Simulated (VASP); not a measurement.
Runs of VASP 6.6.1 on LiF. The structure is that of space group Fm-3m (No. 225), or close to it. The cells are those of the table. 

```csv
level,cell,k mesh,cutoff (eV),smearing,gap on the mesh (eV),pressure (GPa)
PBE,"a = 2.821, b = 2.821, c = 2.878 Å, angles 59.3, 59.3, 58.7°, 2 atoms",6 × 6 × 6,750,gaussian 0.01 eV,9.22,3.7
r2SCAN,"a = 2.708 Å, angles 60.0°, 2 atoms",10 × 10 × 10,830,gaussian 0.01 eV,11.83,11.9
PBE,"a = 2.821, b = 2.821, c = 2.878 Å, angles 59.3, 59.3, 58.7°, 2 atoms",10 × 10 × 10,750,fermi-dirac 0.02 eV,9.22,3.7
PBE,"a = 2.708 Å, angles 60.0°, 2 atoms",6 × 6 × 6,750,gaussian 0.01 eV,10.56,(b)
PBE,"a = 2.708 Å, angles 60.0°, 2 atoms",10 × 10 × 10,750,fermi-dirac 0.02 eV,10.56,(a)
r2SCAN,"a = 2.821, b = 2.821, c = 2.878 Å, angles 59.3, 59.3, 58.7°, 2 atoms",10 × 10 × 10,830,gaussian 0.01 eV,10.43,-0.4
```

Alike in all rows: task single point; potentials or basis VASP PAW PBE potentials, release 64 (Li_sv, F); no spin polarisation.

Question: Estimate the missing entries.

Answer: (a) 17.0; (b) 16.9.

Caveats: some runs use coarse meshes; the cell stands under pressure (at least some runs); the PAW data sets were made with another functional, which shifts forces and pressure a little (at least some runs).

A k mesh can miss the band edges.

Wall times with 2 atoms in the input: PBE single point (4 runs), 2.1 to 23 s each; r2SCAN single point (2 runs), 39 s to 1.9 min each. They ran on one MPI rank of Intel Xeon 6975P-C (Granite Rapids). Launch command: `mpirun -np 1 vasp_std > vasp.out`. This isn't a like-for-like benchmark. The hosts were shared with other jobs, which can slow a run.
